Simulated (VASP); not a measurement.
Crystal: Al.

```
CELL_PARAMETERS angstrom
0.00000 3.02335 3.02335
3.02335 0.00000 3.02335
3.02335 3.02335 0.00000
ATOMIC_POSITIONS crystal
Al 0.00000 0.00000 0.00000
Al 0.25000 0.25000 0.25000
```

Base run:

| Quantity | Value |
| --- | --- |
| Program | VASP 6.6.1 |
| Functional | LDA |
| Potentials or basis | VASP PAW LDA potentials, release 64 (Al) |
| Cutoff | 520 eV |
| k mesh | 9 × 9 × 9 |
| Occupations | fermi-dirac, width 0.08 eV |
| Spin | no spin polarisation |

Its results: band gap on the k mesh zero (band 3 reaches 4.71 eV, above the bottom of band 4 at 1.63 eV); pressure -1.8 GPa.

Question: The run is repeated on the same cell with these changes: functional from LDA to PBEsol; potentials or basis from VASP PAW LDA potentials, release 64 (Al) to VASP PAW PBE potentials, release 64 (Al). What comes out?

Answer: Band gap on the k mesh zero (band 3 reaches 4.85 eV, above the bottom of band 4 at 1.73 eV); pressure -0.9 GPa.

Caveats: the PAW data sets were made with another functional, which shifts forces and pressure a little (some runs).

Wall time of the runs with 2 atoms in the input: LDA single point, 8.3 s; PBEsol single point, 9.3 s. They ran on one MPI rank of Intel Xeon Platinum 8488C (Sapphire Rapids). Launch command: `mpirun -np 1 vasp_std > vasp.out`. The times give a sense of scale, and aren't a controlled comparison. The hosts were shared with other jobs, which can slow a run.
